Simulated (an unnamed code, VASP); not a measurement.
## Two plane-wave programs on CaO

INCAR

```
PREC = Accurate ; ENCUT = 600
EDIFF = 1E-7 ; ISMEAR = 0
SIGMA = 0.02 ; LREAL = False
LASPH = True ; NELM = 100
ALGO = Normal ; ISIF = 3
LWAVE = False ; LCHARG = False
GGA = PE ; IBRION = 2
NSW = 65 ; EDIFFG = -0.01
```

File KPOINTS:

```
Automatic mesh
0
Gamma
  9 9 6
```

The input POSCAR:

```
CaO
1.0
    3.4153993505      0.0000000000      0.0000000000
   -1.7076996752      2.9578226016      0.0000000000
    0.0000000000      0.0000000000      5.5773079383
Ca O
2 2
Direct
    0.0000000000      0.0000000000      0.0000000000
    0.3333333333      0.6666666667      0.5000000000
    0.6666666667      0.3333333333      0.2500000000
    0.6666666667      0.3333333333      0.7500000000
```

Input for the unnamed code:

```yaml
crystal:
  lattice:
    - [3.4153993505, 0.0, 0.0]
    - [-1.7076996752, 2.9578226016, 0.0]
    - [0.0, 0.0, 5.5773079383]
  atoms:
    - { symbol: Ca, position: [0.0, 0.0, 0.0] }
    - { symbol: O, position: [0.6666666667, 0.3333333333, 0.25] }
    - { symbol: Ca, position: [0.3333333333, 0.6666666667, 0.5] }
    - { symbol: O, position: [0.6666666667, 0.3333333333, 0.75] }
basis:
  ecutwfc: 420
kpoints:
  mp_grid: { grid: [9, 9, 6] }
hamiltonian:
  xc: pbe
scf:
  occupations: { method: gaussian, width: 0.02 }
output:
  forces: true
  stress: true
  eigenvalues: true
  populations: true
relax:
  adjacent_minimum: "off"
  f_tol: 0.01
  max_steps: 45
  cell: { stress_tol: 0.05 }
```

Alike in both runs: task relaxation of cell and atoms; functional PBE; k mesh 9 × 9 × 6; occupations gaussian, width 0.02 eV; no spin polarisation.

|  | VASP | unnamed code |
| --- | --- | --- |
| version | VASP 6.6.1 | unnamed code |
| potentials or method | VASP PAW PBE potentials, release 64 (Ca_sv, O) | scalar-relativistic, plane waves, PAW |
| plane-wave cutoff (eV) | 600 | 420 |
| valence electrons in the cell | 32 | 32 |

The unnamed code gave:

| Quantity | Value |
| --- | --- |
| gap on the k mesh at the Fermi level, each at its own relaxed structure (eV) | 3.23 |
| relaxed volume (Å³/atom) | 14.07 |

Problem. Estimate VASP's values.

Solution. gap on the k mesh at the Fermi level, each at its own relaxed structure (eV): 3.22; relaxed volume (Å³/atom): 14.13.

Time and hardware:

|  | unnamed code | VASP |
| --- | --- | --- |
| wall time | 22 s | not given |
| run on | 1 thread | 1 core |
| processor | Arm Neoverse V1 | Intel Xeon 6975P-C (Granite Rapids) |
| launch command | `dft run input.yaml --threads 1 --pin off --max-ram 2560MiB --backend cpu --events-out ev --progress --plain --runs-dir out` | `mpirun -np 1 vasp_std > vasp.out` |

Each run was timed once on a shared host, so it is rough. The unnamed code's time covers its whole relaxation, of 7 steps. The unnamed code was a development build.
